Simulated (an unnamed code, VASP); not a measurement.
# Two plane-wave programs on BN

```
CELL_PARAMETERS angstrom
0.02030 1.80481 1.80481
1.80481 0.02030 1.80481
1.82512 1.82512 0.00000
ATOMIC_POSITIONS crystal
B 0.00000 0.00000 0.00000
N 0.75000 0.75000 0.75000
```

Change from the starting cell: strain +0.0225 x Voigt [0, 0, 0, 0, 0, 1], atoms carried along.

Alike in both runs: task single point; functional r2SCAN; k mesh 12 × 12 × 12; occupations gaussian, width 0.05 eV; no spin polarisation.

```csv
,VASP,unnamed code
version,VASP 6.6.1,unnamed code
potentials or method,"VASP PAW PBE potentials, release 64 (B_h, N_h)","scalar-relativistic, plane waves, PAW"
plane-wave cutoff (eV),1460,500
valence electrons in the cell,8,8
```

The unnamed code gave:

| Item | Value |
| --- | --- |
| gap on the k mesh at the Fermi level (eV) | 4.92 |
| least direct gap on the mesh (eV) | 9.23 |
| pressure (GPa) | 0.3 |
| traceless stress, the component that is largest in VASP (GPa) | -10.53 |
| rms of the force components (eV/Å) | 0.010 |

Which values does VASP return?

gap on the k mesh at the Fermi level (eV): 4.92; least direct gap on the mesh (eV): 9.22; pressure (GPa): -0.2; traceless stress, the component that is largest in VASP (GPa): -10.55; rms of the force components (eV/Å): 0.011.

VASP's potentials were made for PBE, not for r2SCAN. Atom by atom the forces differ by 0.000 eV/Å (rms over components).

How long it took:

- unnamed code: 3.2 s of wall time on 1 thread of an Intel Xeon 6975P-C (Granite Rapids), started by `dft run input.yaml --threads 1 --pin off --max-ram 2560MiB --backend cpu --events-out ev --progress --plain --runs-dir out`.

Each time is that of a single run on a host shared with other jobs, which can slow it. A time includes anything else that the run computed. The unnamed code was a development build.
